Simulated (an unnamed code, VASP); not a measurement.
MgSe in VASP and in the unnamed code

File INCAR:

```
SYSTEM = MgSe
PREC     = Accurate       ! precision mode
ENCUT    = 600            ! plane-wave cutoff, eV
EDIFF    = 1E-6           ! SCF threshold, eV
ISMEAR   = 0              ! smearing method
SIGMA    = 0.02           ! smearing width, eV
LREAL    = .False.        ! projectors in reciprocal space
LASPH    = .True.         ! aspherical terms in the spheres
NELM     = 120            ! most SCF steps
ALGO     = Normal         ! electronic algorithm
ISIF     = 2              ! what is computed and relaxed
LWAVE    = .False.        ! write WAVECAR
LCHARG   = .False.        ! write CHGCAR
GGA      = PS             ! functional
NBANDS   = 11             ! bands
GGA_COMPAT= .False.
```

Contents of KPOINTS:

```
regular mesh
0
Gamma
  8 8 8
  0 0 0
```

Contents of POSCAR:

```
MgSe
1.0
    0.0000000000      2.9684194929      2.9684194929
    2.9684194929      0.0000000000      2.9684194929
    2.9684194929      2.9684194929      0.0000000000
Mg Se
1 1
Direct
    0.0000000000      0.0000000000      0.0000000000
    0.2500000000      0.2500000000      0.2500000000
```

Input for the unnamed code:

```yaml
crystal:
  lattice:
    - [0.0, 2.9684194929, 2.9684194929]
    - [2.9684194929, 0.0, 2.9684194929]
    - [2.9684194929, 2.9684194929, 0.0]
  atoms:
    - { symbol: Mg, position: [0.0, 0.0, 0.0] }
    - { symbol: Se, position: [0.25, 0.25, 0.25] }
basis:
  ecutwfc: 420
kpoints:
  mp_grid: { grid: [8, 8, 8] }
  band_path:
    path:
      - [[0.0, 0.0, 0.0], [-0.5, -0.5, 0.0], [-0.375, -0.375, 0.25]]
      - [[-0.375, 0.0, 0.375], [0.0, 0.0, 0.0], [0.0, 0.0, 0.5], [-0.5, -0.25, 0.25], [-0.5, -0.5, 0.0]]
    npoints: 10
hamiltonian:
  xc: pbesol
  pseudopotentials: { kind: paw, paw: { folder: soft_1 } }
scf:
  occupations: { method: gaussian, width: 0.02 }
  n_extra_bands: 7
output:
  forces: true
  stress: true
  eigenvalues: true
```

Alike in both runs: task single point; functional PBEsol; k mesh 8 × 8 × 8; occupations gaussian, width 0.02 eV; no spin polarisation.

|  | VASP | unnamed code |
| --- | --- | --- |
| version | VASP 6.6.1 | unnamed code |
| potentials or method | VASP PAW PBE potentials, release 64 (Mg, Se), cutoff 600 eV | scalar-relativistic, plane waves, PAW |
| valence electrons in the cell | 8 | 26 |

```csv
,VASP,unnamed code,unnamed code less VASP
gap on the k mesh at the Fermi level (eV),2.52,2.52,-0.002
least direct gap on the mesh (eV),2.52,2.52,-0.002
pressure (GPa),0.0,0.0,0.00
```

VASP's potentials were made for PBE, not for PBEsol, and the unnamed code warns of the same on its side. With one functional, cell and mesh, what is left measures potentials, basis and numerics. VASP's potentials hold 8 valence electrons a cell and the unnamed code's 26, so a difference there can come from the potentials and not from the codes.

Cost of the runs:

- unnamed code: 3.1 s of wall time on 2 threads of an Intel Xeon Platinum 8259CL (Skylake/Cascade Lake), started by `dft run input.yaml --threads 2 --pin off --max-ram 5120MiB --backend cpu --events-out ev --progress --plain --runs-dir out`.

Each time is that of a single run on a host shared with other jobs, which can slow it. A run may also have computed things that aren't shown. The unnamed code was a development build. These times show the scale of the cost.
